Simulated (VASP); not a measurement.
# Sc4BP3 (Pm-3m) in VASP: relaxation of cell and atoms with PBE

Aim: the relaxation of cell and atoms of Sc4BP3 with PBE.

All numbers are computed with VASP 6.6.1; they aren't measurements. Logs are shortened: lines on timing, memory, paths and dates and some standing lists are left out, and cuts for length are marked.

### 1 The cell of the first run

Symmetry: Pm-3m, No. 221, cubic system. Conventional cell: a = 5.200 Å, b = 5.200 Å, c = 5.200 Å, α = 90.00°, β = 90.00°, γ = 90.00°. Within 3.4 Å of Sc (site symmetry 4/mmm) lie 2 B at 2.60 Å and 4 P at 2.60 Å. Within 3.4 Å of Sc (site symmetry m-3m) lie 6 P at 2.60 Å. B (site symmetry m-3m) has 6 Sc at 2.60 Å within 3.4 Å. P (site symmetry 4/mmm) has 6 Sc at 2.60 Å within 3.4 Å.

The cell was generated, and may not be a known phase.

### 2 Relaxation of cell and atoms, PBE

Input file INCAR:

```
PREC     = Accurate       # precision mode
ENCUT    = 500            # plane-wave cutoff, eV
EDIFF    = 1E-7           # SCF threshold, eV
ISMEAR   = 0              # smearing method
SIGMA    = 0.2            # smearing width, eV
LREAL    = False          # projectors in reciprocal space
LASPH    = True           # aspherical terms in the spheres
NELM     = 120            # most SCF steps
ALGO     = Normal         # electronic algorithm
ISIF     = 3              # what is computed and relaxed
LWAVE    = False          # write WAVECAR
LCHARG   = False          # write CHGCAR
GGA      = PE             # functional
IBRION   = 2              # ionic algorithm
NSW      = 36             # ionic steps
EDIFFG   = -0.08          # ionic threshold
GGA_COMPAT= False        
NELMIN   = 4
```

Input file KPOINTS:

```
Automatic mesh
0
Gamma
  3 3 3
```

Input file POSCAR:

```
Sc4BP3
1.0
    5.1996548300      0.0000000000      0.0000000000
    0.0000000000      5.1996548300      0.0000000000
    0.0000000000      0.0000000000      5.1996548300
Sc B P
4 1 3
Direct
    0.5000000000      0.0000000000      0.0000000000
    0.0000000000      0.5000000000      0.0000000000
    0.0000000000      0.0000000000      0.5000000000
    0.5000000000      0.5000000000      0.5000000000
    0.0000000000      0.0000000000      0.0000000000
    0.0000000000      0.5000000000      0.5000000000
    0.5000000000      0.0000000000      0.5000000000
    0.5000000000      0.5000000000      0.0000000000
```

Potentials or basis: VASP PAW PBE potentials, release 64 (Sc_sv, B, P).

Launch:

```bash
$ cat potpaw_PBE.64/Sc_sv/POTCAR potpaw_PBE.64/B/POTCAR potpaw_PBE.64/P/POTCAR > POTCAR
$ mpirun -np 1 vasp_std > vasp.out
```

OUTCAR:

```text
PREC = Accurate
   ENCUT = 500
   EDIFF = 1E-7
   ISMEAR = 0
   LREAL = False
   LASPH = True
   NELM = 120
   ISIF = 3
   GGA = PE
   IBRION = 2
   NSW = 36
   EDIFFG = -0.08
   NELMIN = 4

 ion  position               nearest neighbor table
   1  0.500  0.000  0.000-   5 2.60   7 2.60   8 2.60   7 2.60   8 2.60   5 2.60
   2  0.000  0.500  0.000-   5 2.60   6 2.60   8 2.60   6 2.60   5 2.60   8 2.60
   3  0.000  0.000  0.500-   5 2.60   6 2.60   7 2.60   5 2.60   6 2.60   7 2.60
   4  0.500  0.500  0.500-   6 2.60   7 2.60   8 2.60   8 2.60   7 2.60   6 2.60
   5  0.000  0.000  0.000-   1 2.60   2 2.60   3 2.60   3 2.60   2 2.60   1 2.60
   6  0.000  0.500  0.500-   2 2.60   3 2.60   4 2.60   2 2.60   3 2.60   4 2.60
   7  0.500  0.000  0.500-   1 2.60   3 2.60   4 2.60   1 2.60   4 2.60   3 2.60
   8  0.500  0.500  0.000-   1 2.60   2 2.60   4 2.60   4 2.60   1 2.60   2 2.60

  LATTYP: Found a simple cubic cell.
 ALAT       =     5.1996548300

  Lattice vectors:

 A1 = (   5.1996548300,   0.0000000000,   0.0000000000)
 A2 = (   0.0000000000,   5.1996548300,   0.0000000000)
 A3 = (   0.0000000000,   0.0000000000,   5.1996548300)

Analysis of symmetry for initial positions (statically):
=====================================================================
 Subroutine PRICEL returns:
 Original cell was already a primitive cell.

 Routine SETGRP: Setting up the symmetry group for a
 simple cubic supercell.

 Subroutine GETGRP returns: Found 48 space group operations
 (whereof 48 operations were pure point group operations)
 out of a pool of 48 trial point group operations.

The static configuration has the point symmetry O_h .

Analysis of symmetry for dynamics (positions and initial velocities):
=====================================================================
 Subroutine PRICEL returns:
 Original cell was already a primitive cell.

 Routine SETGRP: Setting up the symmetry group for a
 simple cubic supercell.

 Subroutine GETGRP returns: Found 48 space group operations
 (whereof 48 operations were pure point group operations)
 out of a pool of 48 trial point group operations.

The dynamic configuration has the point symmetry O_h .

 Subroutine INISYM returns: Found 48 space group operations
 (whereof 48 operations are pure point group operations),
 and found     1 'primitive' translations

----------------------------------------------------------------------------------------

                                     Primitive cell

  volume of cell :     140.5800

  direct lattice vectors                    reciprocal lattice vectors
     5.199654830  0.000000000  0.000000000     0.192320458  0.000000000  0.000000000
     0.000000000  5.199654830  0.000000000     0.000000000  0.192320458  0.000000000
     0.000000000  0.000000000  5.199654830     0.000000000  0.000000000  0.192320458

  length of vectors
     5.199654830  5.199654830  5.199654830     0.192320458  0.192320458  0.192320458

  position of ions in fractional coordinates (direct lattice)
     0.500000000  0.000000000  0.000000000
     0.000000000  0.500000000  0.000000000
     0.000000000  0.000000000  0.500000000
     0.500000000  0.500000000  0.500000000
     0.000000000  0.000000000  0.000000000
     0.000000000  0.500000000  0.500000000
     0.500000000  0.000000000  0.500000000
     0.500000000  0.500000000  0.000000000

  ion indices of the primitive-cell ions
   primitive index   ion index
                 1           1
                 2           2
                 3           3
                 4           4
                 5           5
                 6           6
                 7           7
                 8           8

----------------------------------------------------------------------------------------

 KPOINTS: Automatic mesh

Automatic generation of k-mesh.
 Grid dimensions read from file:
 generate k-points for:    3    3    3

 Generating k-lattice:

  Cartesian coordinates                     Fractional coordinates (reciprocal lattice)
     0.064106819  0.000000000  0.000000000     0.333333333  0.000000000  0.000000000
     0.000000000  0.064106819  0.000000000     0.000000000  0.333333333  0.000000000
     0.000000000  0.000000000  0.064106819     0.000000000  0.000000000  0.333333333

  Length of vectors
     0.064106819  0.064106819  0.064106819

  Shift w.r.t. Gamma in fractional coordinates (k-lattice)
     0.000000000  0.000000000  0.000000000

 Subroutine IBZKPT returns following result:
 ===========================================

 Found      4 irreducible k-points:

 Following reciprocal coordinates:
            Coordinates               Weight
  0.000000  0.000000  0.000000      1.000000
  0.333333  0.000000  0.000000      6.000000
  0.333333  0.333333  0.000000     12.000000
  0.333333  0.333333  0.333333      8.000000
   k-points           NKPTS =      4   k-points in BZ     NKDIM =      4   number of bands    NBANDS=     37
   number of dos      NEDOS =    301   number of ions     NIONS =      8
   total plane-waves  NPLWV =  64000
   dimension x,y,z NGX =    40 NGY =   40 NGZ =   40
   dimension x,y,z NGXF=    80 NGYF=   80 NGZF=   80
   ions per type =               4   1   3
   NGX,Y,Z   is equivalent  to a cutoff of  12.79, 12.79, 12.79 a.u.
   NGXF,Y,Z  is equivalent  to a cutoff of  25.58, 25.58, 25.58 a.u.
 SYSTEM =  unknown system
   PREC   = accura    normal or accurate (medium, high low for compatibility)
   ISTART =      0    job   : 0-new  1-cont  2-samecut
   ICHARG =      2    charge: 1-file 2-atom 10-const
   ISPIN  =      1    spin polarized calculation?
   LNONCOLLINEAR =      F non collinear calculations
   LSORBIT =      F    spin-orbit coupling
   LASPH  =      T    aspherical Exc in radial PAW
   ENCUT  =  500.0 eV  36.75 Ry    6.06 a.u.   9.48  9.48  9.48*2*pi/ulx,y,z
   NELM   =    120;   NELMIN=  4; NELMDL= -5     # of ELM steps
   EDIFF  = 0.1E-06   stopping-criterion for ELM
   LREAL  =      F    real-space projection
   EDIFFG = -.8E-01   stopping-criterion for IOM
   NSW    =     36    number of steps for IOM
   IBRION =      2    ionic relax: 0-MD 1-quasi-New 2-CG
   NFREE  =      1    steps in history (QN), initial steepest desc. (CG)
   ISIF   =      3    stress and relaxation
   ISYM   =      2    0-nonsym 1-usesym 2-fastsym
   POTIM  = 0.5000    time-step for ionic-motion
   TEBEG  =    0.0;   TEEND  =   0.0 temperature during run
   PSTRESS=    0.0 pullay stress
   NELECT =      62.0000    total number of electrons
   NUPDOWN=      -1.0000    fix difference up-down
   EMIN   =  10.00;   EMAX   =-10.00  energy-range for DOS
   EFERMI =   0.00;   METHOD = LEGACY
   ISMEAR =     0;   SIGMA  =   0.20  broadening in eV -4-tet -1-fermi 0-gaus
   EFERMI_NEDOS =   21; number of points for ismear=-14 and -15
   IALGO  =     38    algorithm
   IMIX   =      4    mixing-type and parameters
     AMIX     =   0.40;   BMIX     =  1.00
     AMIX_MAG =   1.60;   BMIX_MAG =  1.00
  volume/ion in A,a.u.               =      17.57       118.59
  Fermi-wavevector in a.u.,A,eV,Ry     =   1.246132  2.354849 21.127754  1.552846
  Thomas-Fermi vector in A             =   2.380324
   LORBIT       =      0    0 simple, 1 ext, 2 COOP (PROOUT), +10 PAW based schemes
   GGA     = PE    functional components
   LHFCALC =     F    Hartree Fock is set to
   AEXX    =    0.0000 exact exchange contribution
   IVDW    =     0    specifies the selected vdW correction
   LEPSILON=     F    determine dielectric tensor
   LRPA    =     F    only Hartree local field effects (RPA)
 conjugate gradient relaxation of ions
 non-spin polarized calculation
 Gauss-broadening in eV      SIGMA  =   0.20
  energy-cutoff  :      500.00
  volume of cell :      140.58
 maximum number of plane-waves:      3575
 NGX is ok and might be reduce to    40

--------------------------------------- Ionic step        1  -------------------------------------------

 number of electron      61.9999978 magnetization

 Free energy of the ion-electron system (eV)
  ---------------------------------------------------
  ext. energy  EPLUGINS =         0.00000000
  ---------------------------------------------------
  free energy    TOTEN  =       -55.80755070 eV

  energy without entropy =      -55.63204961  energy(sigma->0) =      -55.71980016

------------------------ aborting loop because EDIFF is reached ----------------------------------------

  FORCE on cell =-STRESS in cart. coord.  units (eV):
  Direction    XX          YY          ZZ          XY          YZ          ZX
  --------------------------------------------------------------------------------------
  -------------------------------------------------------------------------------------
  Total        2.0972510      2.0972510      2.0972510     -0.0000000      0.0000000     -0.0000000
  in kB       23.9021762     23.9021762     23.9021762     -0.0000000      0.0000000     -0.0000000
  external PRESSURE =      23.9021762 kB  Pullay stress =       0.0000000 kB
[... 69 lines left out ...]
  energy  without entropy=      -55.6496097765  energy(sigma->0) =      -55.73722249

--------------------------------------- Ionic step        3  -------------------------------------------

 number of electron      61.9999997 magnetization

 Free energy of the ion-electron system (eV)
  ---------------------------------------------------
  ext. energy  EPLUGINS =         0.00000000
  ---------------------------------------------------
  free energy    TOTEN  =       -55.83265399 eV

  energy without entropy =      -55.65772123  energy(sigma->0) =      -55.74518761

 E-fermi :   4.7734     XC(G=0): -10.5155

 val. band max:        4.7221377723   @ k =   0.3333   0.0000   0.0000
 cond. band min:       4.7775062497   @ k =   0.3333   0.3333   0.0000
 fundamental gap:      0.0553684774
 Fermi energy:         4.7734339865

 k-point     1 :       0.0000    0.0000    0.0000
  band No.  band energies     occupation
      1     -44.1094      2.00000
      2     -43.9073      2.00000
      3     -43.8950      2.00000
      4     -43.8950      2.00000
      5     -22.7835      2.00000
      6     -22.7835      2.00000
[... 184 lines left out ...]
  FREE ENERGIE OF THE ION-ELECTRON SYSTEM (eV)
  ---------------------------------------------------
  free  energy   TOTEN  =       -55.8326539891 eV

  energy  without entropy=      -55.6577212312  energy(sigma->0) =      -55.74518761

 reached required accuracy - stopping structural energy minimisation
```

Run time: 1.9 min. Hardware: 1 thread of Intel Xeon (Emerald Rapids), shared host; peak memory 0.25 GiB.

What came out:

- Free energy: -55.8327 eV
- Relaxed volume: 18.00 Å³/atom
- Relaxed cell: a = 5.242 Å, b = 5.242 Å, c = 5.242 Å, α = 90.00°, β = 90.00°, γ = 90.00°
- Space group after relaxing (to 0.1 Å): Pm-3m (No. 221)
- Energy gained by relaxing: 3.1 meV/atom
- Ionic steps: 3
- Pressure after relaxing: 0.0 GPa
- Band gap on the k mesh: zero (bands 31 and 32 overlap by 0.34 eV)

Step by step:
```
step  energy change (eV)  largest force (eV/Å)  pressure (GPa)  volume (Å³)
   1              0.0000                0.0000            2.39       140.58
   2             -0.0173                0.0000           -1.26       145.98
   3             -0.0251                0.0000            0.00       144.01
```

Final structure:
```
Sc B P
1.0
     5.24161    0.00000    0.00000
     0.00000    5.24161    0.00000
     0.00000    0.00000    5.24161
Sc B P
4 1 3
Cartesian
  2.6208 0.0000 0.0000
  0.0000 2.6208 0.0000
  0.0000 0.0000 2.6208
  2.6208 2.6208 2.6208
  0.0000 0.0000 0.0000
  0.0000 2.6208 2.6208
  2.6208 0.0000 2.6208
  2.6208 2.6208 0.0000
```

Caveat: the k points lie up to 0.40 Å⁻¹ apart in the final cell.

The gap in the log of VASP goes by the Fermi energy; the results here count the filled bands.